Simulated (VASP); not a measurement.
# Ge (P2_1) in VASP: single point with PBE

Aim: the single point of Ge with PBE.

Everything below comes from runs of VASP 6.6.1. Logs are shortened: lines on timing, memory, paths and dates and some standing lists are left out, and cuts for length are marked.

### 1 The cell of the first run

It takes space group P2_1 (No. 4, monoclinic). Conventional cell: a = 4.058 Å, b = 6.693 Å, c = 4.058 Å, α = 90.00°, β = 120.00°, γ = 90.00°. Within 3.3 Å of Ge (site symmetry 1) lie 4 Ge at 2.49 to 2.66 Å. Ge (site symmetry 1) has 4 Ge at 2.49 to 2.66 Å within 3.3 Å.

### 2 Single point, PBE (atoms displaced along several vibrational modes)

INCAR

```
  ALGO = Fast
  EDIFF = 1E-6
  ENCUT = 520
  GGA = PE
  ISIF = 2
  ISMEAR = 0
  KPAR = 4
  LASPH = True
  LCHARG = True
  LREAL = False
  LVHAR = True
  LWAVE = False
  NBANDS = 66
  NELM = 80
  PREC = Accurate
  SIGMA = 0.15
```

KPOINTS

```
k-points
0
Gamma
  10 6 6
```

POSCAR

```
Ge
1.0
   -4.0584862901      0.0000000000      0.0000000000
    0.0000000000      0.0000000000     -6.6930647500
    0.0000000000     -7.0295044562      0.0000000000
Ge
8
Direct
    0.0776151445      0.9372088633      0.3781444579
    0.5776151445      0.9372088633      0.8781444579
    0.4223848555      0.4372088633      0.1218555421
   -0.0776151445      0.4372088633      0.6218555421
   -0.0776151445      0.5627911367      0.2885222087
    0.4223848555      0.5627911367      0.7885222087
    0.5776151445      0.0627911367      0.2114777913
    0.0776151445      0.0627911367      0.7114777913
```

Potentials or basis: VASP PAW PBE potentials, release 64 (Ge_d).

Run with:

```console
$ cat potpaw_PBE.64/Ge_d/POTCAR > POTCAR
$ mpirun -np 4 vasp_std > vasp.out
```

OUTCAR:

```text
EDIFF = 1E-6
   ENCUT = 520
   GGA = PE
   ISIF = 2
   ISMEAR = 0
   LASPH = True
   LREAL = False
   NELM = 80
   PREC = Accurate

 ion  position               nearest neighbor table
   1  0.078  0.937  0.378-   7 2.49   7 2.49   8 2.49   5 2.66
   2  0.578  0.937  0.878-   8 2.49   8 2.49   7 2.49   6 2.66
   3  0.422  0.437  0.122-   5 2.49   5 2.49   6 2.49   7 2.66
   4  0.922  0.437  0.622-   6 2.49   6 2.49   5 2.49   8 2.66
   5  0.922  0.563  0.289-   3 2.49   3 2.49   4 2.49   1 2.66
   6  0.422  0.563  0.789-   4 2.49   4 2.49   3 2.49   2 2.66
   7  0.578  0.063  0.211-   1 2.49   1 2.49   2 2.49   3 2.66
   8  0.078  0.063  0.711-   2 2.49   2 2.49   1 2.49   4 2.66

  LATTYP: Found a simple orthorhombic cell.
 ALAT       =     4.0584862901
 B/A-ratio  =     1.6491529776
 C/A-ratio  =     1.7320508076

  Lattice vectors:

 A1 = (  -4.0584862901,   0.0000000000,   0.0000000000)
 A2 = (   0.0000000000,   0.0000000000,  -6.6930647500)
 A3 = (   0.0000000000,  -7.0295044562,   0.0000000000)

Analysis of symmetry for initial positions (statically):
=====================================================================
 Subroutine PRICEL returns following result:

  LATTYP: Found a hexagonal cell.
 ALAT       =     4.0584862901
 C/A-ratio  =     1.6491529776

  Lattice vectors:

 A1 = (  -2.0292431451,  -3.5147522281,   0.0000000000)
 A2 = (  -2.0292431451,   3.5147522281,   0.0000000000)
 A3 = (   0.0000000000,   0.0000000000,  -6.6930647500)

   2 primitive cells build up your supercell.

 Routine SETGRP: Setting up the symmetry group for a
 simple orthorhombic supercell.

 Subroutine GETGRP returns: Found  2 space group operations
 (whereof  1 operations were pure point group operations)
 out of a pool of  8 trial point group operations.

The static configuration has the point symmetry C_1 .
 The point group associated with its full space group is C_2 .

Analysis of symmetry for dynamics (positions and initial velocities):
=====================================================================
 Subroutine PRICEL returns following result:

  LATTYP: Found a hexagonal cell.
 ALAT       =     4.0584862901
 C/A-ratio  =     1.6491529776

  Lattice vectors:

 A1 = (  -2.0292431451,  -3.5147522281,   0.0000000000)
 A2 = (  -2.0292431451,   3.5147522281,   0.0000000000)
 A3 = (   0.0000000000,   0.0000000000,  -6.6930647500)

   2 primitive cells build up your supercell.

 Routine SETGRP: Setting up the symmetry group for a
 simple orthorhombic supercell.

 Subroutine GETGRP returns: Found  2 space group operations
 (whereof  1 operations were pure point group operations)
 out of a pool of  8 trial point group operations.

The dynamic configuration has the point symmetry C_1 .
 The point group associated with its full space group is C_2 .

 Subroutine INISYM returns: Found  2 space group operations
 (whereof  1 operations are pure point group operations),
 and found     2 'primitive' translations

----------------------------------------------------------------------------------------

                                     Primitive cell

  volume of cell :      95.4737

  direct lattice vectors                    reciprocal lattice vectors
    -2.029243145 -3.514752228  0.000000000    -0.246397284 -0.142257538  0.000000000
    -2.029243145  3.514752228  0.000000000    -0.246397284  0.142257538  0.000000000
     0.000000000  0.000000000 -6.693064750     0.000000000  0.000000000 -0.149408386

  length of vectors
     4.058486290  4.058486290  6.693064750     0.284515077  0.284515077  0.149408386

  position of ions in fractional coordinates (direct lattice)
     0.455759602  0.699470687  0.937208863
     0.544240398  0.300529313  0.437208863
     0.210907064  0.633862647  0.562791137
     0.789092936  0.366137353  0.062791137

  ion indices of the primitive-cell ions
   primitive index   ion index
                 1           1
                 2           4
                 3           5
                 4           8

----------------------------------------------------------------------------------------

 KPOINTS: k-points

Automatic generation of k-mesh.
 Grid dimensions read from file:
 generate k-points for:   10    6    6

 Generating k-lattice:

  Cartesian coordinates                     Fractional coordinates (reciprocal lattice)
    -0.024639728  0.000000000  0.000000000     0.100000000  0.000000000  0.000000000
     0.000000000  0.000000000 -0.024901398     0.000000000  0.166666667  0.000000000
     0.000000000 -0.023709590  0.000000000     0.000000000  0.000000000  0.166666667

  Length of vectors
     0.024639728  0.024901398  0.023709590

  Shift w.r.t. Gamma in fractional coordinates (k-lattice)
     0.000000000  0.000000000  0.000000000

 Subroutine IBZKPT returns following result:
 ===========================================

 Found    128 irreducible k-points:

 Following reciprocal coordinates:
            Coordinates               Weight
  0.000000  0.000000  0.000000      1.000000
  0.100000  0.000000  0.000000      2.000000
  0.200000  0.000000  0.000000      2.000000
  0.300000  0.000000  0.000000      2.000000
  0.400000  0.000000  0.000000      2.000000
  0.500000  0.000000  0.000000      1.000000
[... 16 lines left out ...]
  0.400000  0.500000  0.000000      2.000000
  0.500000  0.500000  0.000000      1.000000
 [... further k-points ...]
   k-points           NKPTS =    128   k-points in BZ     NKDIM =    128   number of bands    NBANDS=     66
   number of dos      NEDOS =    301   number of ions     NIONS =      8
   total plane-waves  NPLWV =  81000
   dimension x,y,z NGX =    30 NGY =   50 NGZ =   54
   dimension x,y,z NGXF=    60 NGYF=  100 NGZF=  108
   ions per type =               8
   NGX,Y,Z   is equivalent  to a cutoff of  12.29, 12.42, 12.77 a.u.
   NGXF,Y,Z  is equivalent  to a cutoff of  24.58, 24.84, 25.54 a.u.
 SYSTEM =  unknown system
   PREC   = accura    normal or accurate (medium, high low for compatibility)
   ISTART =      0    job   : 0-new  1-cont  2-samecut
   ICHARG =      2    charge: 1-file 2-atom 10-const
   ISPIN  =      1    spin polarized calculation?
   LNONCOLLINEAR =      F non collinear calculations
   LSORBIT =      F    spin-orbit coupling
   LASPH  =      T    aspherical Exc in radial PAW
   ENCUT  =  520.0 eV  38.22 Ry    6.18 a.u.   7.55 12.44 13.07*2*pi/ulx,y,z
   NELM   =     80;   NELMIN=  2; NELMDL= -5     # of ELM steps
   EDIFF  = 0.1E-05   stopping-criterion for ELM
   LREAL  =      F    real-space projection
   EDIFFG = 0.1E-04   stopping-criterion for IOM
   NSW    =      0    number of steps for IOM
   IBRION =     -1    ionic relax: 0-MD 1-quasi-New 2-CG
   NFREE  =      0    steps in history (QN), initial steepest desc. (CG)
   ISIF   =      2    stress and relaxation
   ISYM   =      2    0-nonsym 1-usesym 2-fastsym
   POTIM  = 0.5000    time-step for ionic-motion
   TEBEG  =    0.0;   TEEND  =   0.0 temperature during run
   PSTRESS=    0.0 pullay stress
   NELECT =     112.0000    total number of electrons
   NUPDOWN=      -1.0000    fix difference up-down
   EMIN   =  10.00;   EMAX   =-10.00  energy-range for DOS
   EFERMI =   0.00;   METHOD = LEGACY
   ISMEAR =     0;   SIGMA  =   0.15  broadening in eV -4-tet -1-fermi 0-gaus
   EFERMI_NEDOS =   21; number of points for ismear=-14 and -15
   IALGO  =     68    algorithm
   IMIX   =      4    mixing-type and parameters
     AMIX     =   0.40;   BMIX     =  1.00
     AMIX_MAG =   1.60;   BMIX_MAG =  1.00
  volume/ion in A,a.u.               =      23.87       161.07
  Fermi-wavevector in a.u.,A,eV,Ry     =   1.370386  2.589654 25.551165  1.877958
  Thomas-Fermi vector in A             =   2.496177
   LORBIT       =      0    0 simple, 1 ext, 2 COOP (PROOUT), +10 PAW based schemes
   GGA     = PE    functional components
   LHFCALC =     F    Hartree Fock is set to
   AEXX    =    0.0000 exact exchange contribution
   IVDW    =     0    specifies the selected vdW correction
   LEPSILON=     F    determine dielectric tensor
   LRPA    =     F    only Hartree local field effects (RPA)
 non-spin polarized calculation
 RMM-DIIS sequential band-by-band and
 Gauss-broadening in eV      SIGMA  =   0.15
  energy-cutoff  :      520.00
  volume of cell :      190.95
 maximum number of plane-waves:      5186
   NGX = 15   NGY = 25   NGZ = 27

 number of electron     112.0000075 magnetization

 Free energy of the ion-electron system (eV)
  ---------------------------------------------------
  ext. energy  EPLUGINS =         0.00000000
  ---------------------------------------------------
  free energy    TOTEN  =       -35.28661440 eV

  energy without entropy =      -35.27927625  energy(sigma->0) =      -35.28294533

 E-fermi :   4.5919     XC(G=0):  -9.7466

 val. band max:        4.4973344875   @ k =   0.1000   0.0000   0.3333
 cond. band min:       4.6218920753   @ k =   0.0000   0.3333   0.0000
 fundamental gap:      0.1245575878
 Fermi energy:         4.5919341236

 k-point     1 :       0.0000    0.0000    0.0000
  band No.  band energies     occupation
      1     -20.3166      2.00000
      2     -20.3130      2.00000
      3     -20.3112      2.00000
      4     -20.3046      2.00000
      5     -20.3004      2.00000
      6     -20.2969      2.00000
[... 58 lines left out ...]
     65       7.5103      0.00000
     66       8.1717      0.00000

 k-point     2 :       0.1000    0.0000    0.0000
  band No.  band energies     occupation
      1     -20.3197      2.00000
      2     -20.3168      2.00000
      3     -20.3151      2.00000
      4     -20.3050      2.00000
      5     -20.2993      2.00000
      6     -20.2980      2.00000
[... 58 lines left out ...]
     65       8.0904      0.00000
     66       8.7878      0.00000

 k-point     3 :       0.2000    0.0000    0.0000
  band No.  band energies     occupation
      1     -20.3255      2.00000
      2     -20.3223      2.00000
      3     -20.3198      2.00000
      4     -20.3084      2.00000
      5     -20.2990      2.00000
      6     -20.2987      2.00000
[... 1438 lines left out ...]
     65       9.0776      0.00000
     66       9.2923      0.00000

 k-point    24 :       0.5000    0.5000    0.0000
  band No.  band energies     occupation
      1     -20.3209      2.00000
      2     -20.3209      2.00000
      3     -20.3209      2.00000
      4     -20.3209      2.00000
      5     -20.2886      2.00000
      6     -20.2886      2.00000
[... 58 lines left out ...]
     65       9.2669      0.00000
     66       9.2951      0.00000

 [... further k-points ...]

------------------------ aborting loop because EDIFF is reached ----------------------------------------

  FORCE on cell =-STRESS in cart. coord.  units (eV):
  Direction    XX          YY          ZZ          XY          YZ          ZX
  --------------------------------------------------------------------------------------
  -------------------------------------------------------------------------------------
  Total       -0.0138751      0.0111249     -3.2679791     -1.2097440      0.0000000      0.0000000
  in kB       -0.1164218      0.0933451    -27.4205417    -10.1505652      0.0000000      0.0000000
  external PRESSURE =      -9.1478728 kB  Pullay stress =       0.0000000 kB

 VOLUME and BASIS-vectors are now :
 -----------------------------------------------------------------------------
  energy-cutoff  :      520.00
  volume of cell :      190.95
      direct lattice vectors                 reciprocal lattice vectors
    -4.058486290  0.000000000  0.000000000    -0.246397284  0.000000000  0.000000000
     0.000000000  0.000000000 -6.693064750     0.000000000  0.000000000 -0.149408386
     0.000000000 -7.029504456  0.000000000     0.000000000 -0.142257538  0.000000000

 POSITION                                       TOTAL-FORCE (eV/Angst)
 -----------------------------------------------------------------------------------
     -0.31500     -2.65817     -6.27280         0.218109      0.296862      0.471298
     -2.34424     -6.17292     -6.27280         0.218109      0.296862      0.471298
     -1.71424     -0.85658     -2.92627        -0.218109     -0.296862      0.471298
     -3.74349     -4.37134     -2.92627        -0.218109     -0.296862      0.471298
     -3.74349     -2.02817     -3.76680        -0.380217     -0.298168     -0.471298
     -1.71424     -5.54292     -3.76680        -0.380217     -0.298168     -0.471298
     -2.34424     -1.48658     -0.42027         0.380217      0.298168     -0.471298
     -0.31500     -5.00134     -0.42027         0.380217      0.298168     -0.471298
 -----------------------------------------------------------------------------------
    total drift:                                0.000001      0.000001      0.000050

  FREE ENERGIE OF THE ION-ELECTRON SYSTEM (eV)
  ---------------------------------------------------
  free  energy   TOTEN  =       -35.2866143982 eV

  energy  without entropy=      -35.2792762524  energy(sigma->0) =      -35.28294533
```

Run time: 5.7 min. Hardware: 4 MPI ranks of Oxide Virtual Turin-like, shared host; peak memory 1 GiB.

Results:

```
Free energy            : -35.2866 eV
Pressure               : -0.9 GPa
Largest force          : 0.675 eV/Å
Band gap on the k mesh : zero (bands 56 and 57 overlap by 0.31 eV)
```

Forces on the atoms (eV/Å):
```
Ge   0.218  0.297  0.471
Ge   0.218  0.297  0.471
Ge  -0.218 -0.297  0.471
Ge  -0.218 -0.297  0.471
Ge  -0.380 -0.298 -0.471
Ge  -0.380 -0.298 -0.471
Ge   0.380  0.298 -0.471
Ge   0.380  0.298 -0.471
```

Stress tensor (GPa, compression positive):
```
-0.01 -1.02  0.00
-1.02  0.01  0.00
 0.00  0.00 -2.74
```

Levels at points of the mesh, in eV from the Fermi level:
```csv
k point,band 53,band 54,band 55,band 56,band 57,band 58,band 59,band 60
"(0.00, 0.00, 0.00)",-1.27,-0.83,-0.27,-0.22,0.18,0.36,0.77,1.19
"(0.50, 0.00, 0.00)",-2.83,-2.83,-2.02,-2.02,1.11,1.11,2.92,2.92
"(0.00, 0.50, 0.00)",-0.95,-0.95,-0.81,-0.81,0.25,0.25,0.35,0.35
"(0.50, 0.50, 0.00)",-1.87,-1.87,-1.87,-1.87,1.19,1.19,1.19,1.19
"(0.00, 0.00, 0.50)",-1.42,-1.42,-0.66,-0.66,1.15,1.15,1.26,1.26
"(0.50, 0.00, 0.50)",-2.58,-2.27,-2.00,-1.53,0.64,0.86,0.93,1.41
"(0.00, 0.50, 0.50)",-1.74,-1.74,-1.74,-1.74,1.14,1.14,1.14,1.14
"(0.50, 0.50, 0.50)",-2.18,-2.18,-1.94,-1.94,0.09,0.09,0.33,0.33
```

Caveat: the cell differs from its parent crystal (atoms displaced along several vibrational modes); semilocal functionals underestimate gaps, and a narrow one can read as zero.

The gap in the log of VASP goes by the Fermi energy; the results here count the filled bands.